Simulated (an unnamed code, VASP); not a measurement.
# InGaN2 in VASP and in the unnamed code

POSCAR

```
InGaN2
1.0
    3.3593733100      0.0000000000      0.0000000000
   -1.6796866550      2.9093026272      0.0000000000
    0.0000000000      0.0000000000      5.5048904207
In Ga N
1 1 2
Direct
    0.0000000000      0.0000000000      0.9976350861
    0.6666666667      0.3333333333      0.4954855882
    0.6666666667      0.3333333333      0.1461883372
    0.0000000000      0.0000000000      0.4932959933
```

The input INCAR.step1:

```
SYSTEM = InGaN2
PREC     = Accurate       ! precision mode
ENCUT    = 660            ! plane-wave cutoff, eV
ISMEAR   = 0              ! smearing method
SIGMA    = 0.05           ! smearing width, eV
LREAL    = .False.        ! projectors in reciprocal space
LASPH    = .True.         ! aspherical terms in the spheres
NELM     = 120            ! most SCF steps
NBANDS   = 26             ! bands
GGA      = PE             ! functional
ALGO     = Normal         ! electronic algorithm
EDIFF    = 1E-5           ! SCF threshold, eV
LWAVE    = .True.         ! write WAVECAR
LCHARG   = .False.        ! write CHGCAR
GGA_COMPAT= .False.
```

File INCAR.step2:

```
SYSTEM = InGaN2
PREC     = Accurate       ! precision mode
ENCUT    = 660            ! plane-wave cutoff, eV
EDIFF    = 1E-6           ! SCF threshold, eV
ISMEAR   = 0              ! smearing method
SIGMA    = 0.05           ! smearing width, eV
LREAL    = .False.        ! projectors in reciprocal space
LASPH    = .True.         ! aspherical terms in the spheres
NELM     = 120            ! most SCF steps
ALGO     = Normal         ! electronic algorithm
ISIF     = 2              ! what is computed and relaxed
LWAVE    = .False.        ! write WAVECAR
LCHARG   = .False.        ! write CHGCAR
METAGGA  = R2SCAN         ! meta-GGA
LMIXTAU  = .True.       
NBANDS   = 26             ! bands
ISTART   = 1            
GGA_COMPAT= .False.
```

File KPOINTS:

```
Automatic mesh
0
Gamma
  12 12 6
  0 0 0
```

Input for the unnamed code:

```yaml
crystal:
  lattice:
    - [3.35937331, 0.0, 0.0]
    - [-1.679686655, 2.9093026272, 0.0]
    - [0.0, 0.0, 5.5048904207]
  atoms:
    - { symbol: In, position: [0.0, 0.0, 0.9976350861] }
    - { symbol: Ga, position: [0.6666666667, 0.3333333333, 0.4954855882] }
    - { symbol: "N", position: [0.6666666667, 0.3333333333, 0.1461883372] }
    - { symbol: "N", position: [0.0, 0.0, 0.4932959933] }
basis:
  ecutwfc: 500
kpoints:
  mp_grid: { grid: [12, 12, 6] }
hamiltonian:
  xc: r2scan
scf:
  occupations: { method: gaussian, width: 0.05 }
output:
  forces: true
  stress: true
  eigenvalues: true
```

Alike in both runs: task single point; functional r2SCAN; k mesh 12 × 12 × 6; occupations gaussian, width 0.05 eV; no spin polarisation.

```csv
,VASP,unnamed code
version,VASP 6.6.1,unnamed code
potentials or method,"VASP PAW PBE potentials, release 64 (In_d, Ga_d, N)","scalar-relativistic, plane waves, PAW"
plane-wave cutoff (eV),660,500
valence electrons in the cell,36,36
```

```csv
,VASP,unnamed code,unnamed code less VASP
gap on the k mesh at the Fermi level (eV),0.27,0.28,+0.013
least direct gap on the mesh (eV),0.27,0.28,+0.013
pressure (GPa),6.8,5.9,-0.82
"traceless stress, the component that is largest in VASP (GPa)",-3.98,-3.65,+0.331
rms of the force components (eV/Å),1.423,1.413,-0.0095
```

VASP's potentials were made for PBE, not for r2SCAN. Atom by atom the forces differ by 0.020 eV/Å (rms over components). With one functional, cell and mesh, what is left measures potentials, basis and numerics.

Cost of the runs:

|  | VASP | unnamed code |
| --- | --- | --- |
| wall time | not given | 20 s |
| run on | 1 core | 1 thread |
| processor | virtual AMD Turin | AMD EPYC 7R43 (Zen 3) |
| launch command | `mpirun -np 1 vasp_std > vasp.out` | `dft run input.yaml --threads 1 --pin off --max-ram 2560MiB --backend cpu --events-out ev --progress --plain --runs-dir out` |

Each run was timed once on a host shared with other jobs, which can slow it. A run may also have computed things that aren't shown. The unnamed code was a development build.
